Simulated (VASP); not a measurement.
# WS2 in VASP: a series of runs, part 2 of 2

VASP 6.6.1.

## Step 3: Single point, PBE+D3(BJ)

This run uses another cell than the first one.

Contents of INCAR:

```
SYSTEM = WS2
PREC     = Accurate       ! precision mode
ENCUT    = 400            ! plane-wave cutoff, eV
EDIFF    = 1E-6           ! SCF threshold, eV
ISMEAR   = 0              ! smearing method
SIGMA    = 0.1            ! smearing width, eV
LREAL    = .False.        ! projectors in reciprocal space
LASPH    = .True.         ! aspherical terms in the spheres
NELM     = 120            ! most SCF steps
ALGO     = Normal         ! electronic algorithm
ISIF     = 2              ! what is computed and relaxed
LWAVE    = .False.        ! write WAVECAR
LCHARG   = .False.        ! write CHGCAR
LDIPOL   = .True.       
IDIPOL   = 3            
DIPOL    = 0.5 0.5 0.500
GGA      = PE             ! functional
IVDW     = 12             ! dispersion correction
NBANDS   = 20             ! bands
GGA_COMPAT= .False.      
NELMDL   = -8
```

Contents of KPOINTS:

```
Automatic mesh
0
Gamma
  6 6 1
  0 0 0
```

Contents of POSCAR:

```
WS2
1.0
    3.1751636902      0.0000000000      0.0000000000
   -1.5875818451      2.7497724169      0.0000000000
    0.0000000000      0.0000000000     32.0000000000
W S
1 2
Direct
    0.0000000000      0.0000000000      0.5000000000
    0.3333333333      0.6666666667      0.5495400152
    0.6666666667      0.3333333333      0.4504599848
```

Potentials or basis: VASP PAW PBE potentials, release 64 (W_sv, S).

Started as:

```sh
> cat potpaw_PBE.64/W_sv/POTCAR potpaw_PBE.64/S/POTCAR > POTCAR
> mpirun -np 1 vasp_std > vasp.out
```

Run time: 68 s. Hardware: 1 thread of Intel Xeon (Emerald Rapids), shared host; peak memory 0.33 GiB.

Results (log left out):

* Free energy: -23.7417 eV
* Largest force: 0.005 eV/Å
* Band gap on the k mesh: zero (bands 13 and 14 overlap by 1.10 eV)
* Dispersion energy per atom: -0.307 eV

Forces on the atoms (eV/Å):
```
W    0.000  0.000  0.000
S    0.000  0.000  0.005
S    0.000  0.000 -0.005
```

Levels at points of the mesh, in eV from the Fermi level:
| k point | band 9 | band 10 | band 11 | band 12 | band 13 | band 14 | band 15 | band 16 | band 17 | band 18 |
| --- | --- | --- | --- | --- | --- | --- | --- | --- | --- | --- |
| (0.00, 0.00, 0.00) | -3.90 | -3.10 | -0.75 | -0.55 | -0.55 | -0.23 | -0.23 | 3.67 | 3.67 | 4.49 |
| (0.50, 0.00, 0.00) | -5.00 | -4.06 | -3.01 | -2.05 | -1.67 | 1.96 | 2.62 | 4.06 | 4.36 | 4.80 |

Caveat: the k points lie up to 0.38 Å⁻¹ apart, too coarse for converged energies and pressures of a metal; spin-orbit coupling is left out, which moves the levels of the heavy elements.

## Step 4: Single point, PBE+D3(BJ)

This run uses another cell than the first one.

Contents of INCAR:

```
PREC = Accurate ; ENCUT = 400
EDIFF = 1E-6 ; ISMEAR = 0
SIGMA = 0.1 ; LREAL = F
LASPH = T ; NELM = 120
ALGO = Normal ; ISIF = 2
LWAVE = F ; LCHARG = T
LDIPOL = T ; IDIPOL = 3
DIPOL = 0.5 0.5 0.500 ; GGA = PE
IVDW = 12 ; LELF = T
LVHAR = T ; LVACPOTAV = T
NBANDS = 20 ; GGA_COMPAT = F
NELMDL = -8
```

Contents of KPOINTS:

```
Automatic mesh
0
Gamma
  15 15 1
```

Contents of POSCAR:

```
WS2
1.0
    3.1751641316      0.0000000000      0.0000000000
   -1.5875820658      2.7497727992      0.0000000000
    0.0000000000      0.0000000000     32.0000000000
W S
1 2
Direct
    0.0000000000      0.0000000000      0.5000000000
    0.3333333333      0.6666666667      0.5495400291
    0.6666666667      0.3333333333      0.4504599709
```

Potentials or basis: VASP PAW PBE potentials, release 64 (W_sv, S).

Started as:

```sh
> cat potpaw_PBE.64/W_sv/POTCAR potpaw_PBE.64/S/POTCAR > POTCAR
> mpirun -np 1 vasp_std > vasp.out
```

OUTCAR:

```text
PREC = Accurate
   ENCUT = 400
   EDIFF = 1E-6
   ISMEAR = 0
   LREAL = F
   LASPH = T
   NELM = 120
   ISIF = 2
   GGA = PE
   IVDW = 12
   NELMDL = -8
 IVDW          = 12

 ion  position               nearest neighbor table
   1  0.000  0.000  0.500-   2 2.42   3 2.42   3 2.42   2 2.42   3 2.42   2 2.42
   2  0.333  0.667  0.550-   1 2.42   1 2.42   1 2.42
   3  0.667  0.333  0.450-   1 2.42   1 2.42   1 2.42

  LATTYP: Found a hexagonal cell.
 ALAT       =     3.1751641316
 C/A-ratio  =    10.0782191640

  Lattice vectors:

[... 753 lines left out ...]

  FORCE on cell =-STRESS in cart. coord.  units (eV):
  Direction    XX          YY          ZZ          XY          YZ          ZX
  --------------------------------------------------------------------------------------
  -------------------------------------------------------------------------------------
  Total      -0.01211    -0.01211     0.16081    -0.00000     0.00000     0.00000
  in kB      -0.06943    -0.06943     0.92214    -0.00000     0.00000     0.00000
  external pressure =        0.26 kB  Pullay stress =        0.00 kB

 VOLUME and BASIS-vectors are now :
 -----------------------------------------------------------------------------
  energy-cutoff  :      400.00
  volume of cell :      279.39
      direct lattice vectors                 reciprocal lattice vectors
     3.175164132  0.000000000  0.000000000     0.314944349  0.181833205  0.000000000
    -1.587582066  2.749772799  0.000000000     0.000000000  0.363666409  0.000000000
     0.000000000  0.000000000 32.000000000     0.000000000  0.000000000  0.031250000

 POSITION                                       TOTAL-FORCE (eV/Angst)
 -----------------------------------------------------------------------------------
      0.00000      0.00000     16.00000         0.000000      0.000000      0.000000
     -0.00000      1.83318     17.58528         0.000000      0.000000      0.059384
      1.58758      0.91659     14.41472        -0.000000     -0.000000     -0.059384
 -----------------------------------------------------------------------------------
    total drift:                                0.000000     -0.000000     -0.000000

  FREE ENERGIE OF THE ION-ELECTRON SYSTEM (eV)
  ---------------------------------------------------
  free  energy   TOTEN  =       -23.6990953961 eV

  energy  without entropy=      -23.6921394400  energy(sigma->0) =      -23.69561742

 vacuum level on the upper side and lower side of the slab         2.397         2.397
```

stdout:

```text
POSCAR found type information on POSCAR W S
 POSCAR found :  2 types and       3 ions
 scaLAPACK will be used
 LDA part: xc-table for (Slater+PW92), standard interpolation
 POSCAR, INCAR and KPOINTS ok, starting setup
 FFT: planning ... GRIDC
 FFT: planning ... GRID_SOFT
 FFT: planning ... GRID
 WAVECAR not read
 entering main loop
```

Run time: 2.2 min. Hardware: 1 thread of Intel Xeon 8481C, shared host; peak memory 0.38 GiB.

What came out:

```yaml
Free_energy: -23.6991 eV
Largest_force: 0.059 eV/Å
Band_gap_on_the_k_mesh: zero (bands 13 and 14 overlap by 1.10 eV)
Dispersion_energy_per_atom: -0.307 eV
Work_function_of_the_upper_face: 4.82 eV
Work_function_of_the_lower_face: 4.82 eV
```

Forces on the atoms (eV/Å):
```
W    0.000  0.000  0.000
S    0.000  0.000  0.059
S    0.000  0.000 -0.059
```

Levels at points of the mesh, in eV from the Fermi level:
```
           k point  band 9  band 10  band 11  band 12  band 13  band 14  band 15  band 16  band 17  band 18
(0.00, 0.00, 0.00)   -4.16    -3.35    -1.02    -0.81    -0.81    -0.49    -0.49     3.41     3.41     4.24
```

Caveat: spin-orbit coupling is left out, which moves the levels of the heavy elements.

## Step 5: Overview

```tsv
cell	k mesh	gap on the mesh (eV)	largest force (eV/Å)	work function (eV)
a = 3.616, b = 3.616, c = 32.000 Å, angles 90.0, 90.0, 120.0°, 3 atoms, atomic positions A	6 × 6 × 1	none	1.86	5.28
a = 3.175, b = 3.175, c = 32.000 Å, angles 90.0, 90.0, 120.0°, 3 atoms, atomic positions B	6 × 6 × 1	none	0.01	-
a = 3.175, b = 3.175, c = 32.000 Å, angles 90.0, 90.0, 120.0°, 3 atoms, atomic positions B	15 × 15 × 1	none	0.06	4.82
```

Alike in all rows: task single point; level PBE+D3(BJ); potentials or basis VASP PAW PBE potentials, release 64 (W_sv, S); no spin polarisation; cutoff (eV) 400; smearing gaussian 0.1 eV.

Caveats: some runs use coarse meshes; spin-orbit coupling is left out, which moves the levels of the heavy elements.

Absolute energies hang on the potentials; compare differences alone.
